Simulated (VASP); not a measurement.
# SnO: relaxation of cell and atoms with RPBE

Crystal: SnO.

```
CELL_PARAMETERS angstrom
3.79860 0.00000 0.00000
0.00000 3.79860 0.00000
0.00000 0.00000 4.84080
ATOMIC_POSITIONS crystal
Sn 0.50000 0.00000 0.23690
Sn 0.00000 0.50000 0.76310
O 0.00000 0.00000 0.00000
O 0.50000 0.50000 0.00000
```

```json
{"Program": "VASP 6.6.1", "Task": "relaxation of cell and atoms", "Functional": "RPBE", "Potentials or basis": "VASP PAW PBE potentials, release 64 (Sn_d, O)", "Cutoff": "600 eV", "k mesh": "6 × 6 × 6", "Occupations": "methfessel-paxton, width 0.01 eV", "Spin": "no spin polarisation", "Dipole correction": "no", "Further INCAR settings": "ALGO = Normal; EDIFF = 1e-07; IBRION = 2; EDIFFG = -0.01; NSW = 80; ISIF = 3"}
```

```
Relaxed volume                        : 20.92 Å³/atom
Relaxed cell                          : a = 3.913 Å, b = 3.913 Å, c = 5.465 Å, α = 90.00°, β = 90.00°, γ = 90.00°
Space group after relaxing (to 0.1 Å) : P4/nmm (No. 129)
Energy gained by relaxing             : 42.1 meV/atom
Ionic steps                           : 14
Pressure after relaxing               : 0.0 GPa
Band gap on the k mesh                : 1.12 eV (least direct gap 1.79 eV)
```

Step by step:
```
step  energy change (eV)  largest force (eV/Å)  pressure (GPa)  volume (Å³)
   1              0.0000                0.7662            7.67        69.85
   2             -0.0331                1.2714           -4.25        78.65
   3             -0.1165                0.4197            0.49        74.38
   4             -0.1303                0.2643            0.32        75.31
   5             -0.1382                0.0540            0.12        76.66
   6             -0.1446                0.0342            0.20        77.15
   7             -0.1579                0.0281            0.49        78.61
   8             -0.1619                0.1625            1.29        81.42
   9             -0.1647                0.0704            0.85        82.21
  10             -0.1662                0.0568            0.26        83.32
  11             -0.1668                0.0470            0.22        83.38
  12             -0.1681                0.0194            0.08        83.56
  13             -0.1675                0.0325           -0.19        83.91
  14             -0.1683                0.0007           -0.01        83.69
```

Final structure:
```
Sn O
1.0
     3.91316    0.00000    0.00000
     0.00000    3.91316    0.00000
     0.00000    0.00000    5.46513
Sn O
2 2
Direct
  0.50000 0.00000 0.21371
  0.00000 0.50000 0.78629
  0.00000 0.00000 0.00000
  0.50000 0.50000 0.00000
```

Levels at points of the mesh, in eV from the valence-band top:
```
           k point  band 18  band 19  band 20  band 21  band 22  band 23
(0.00, 0.00, 0.00)    -2.59    -2.59     0.00     1.79     3.73     5.36
(0.50, 0.00, 0.00)    -4.11    -1.90    -1.90     2.94     2.94     5.40
(0.50, 0.50, 0.00)    -1.97    -1.59    -1.59     1.12     1.12     4.84
(0.00, 0.00, 0.50)    -2.60    -2.60    -1.64     1.91     3.82     3.85
(0.50, 0.00, 0.50)    -4.09    -1.33    -1.33     2.44     2.44     5.83
(0.50, 0.50, 0.50)    -1.97    -1.94    -1.94     3.04     3.04     3.40
```

Wall time 11 min on 1 thread of Intel(R) Xeon(R) Platinum 8259CL CPU @ 2.50GHz (Skylake/Cascade Lake), on a shared host, peak memory 0.23 GiB.

Caveat: the volume moved by over 15 % at a fixed basis, so the end points are rough; the PAW data sets were made with another functional, which shifts forces and pressure a little; spin-orbit coupling is left out, which moves the levels of the heavy elements. A hybrid or GW would open this gap; RPBE tends to underestimate it.
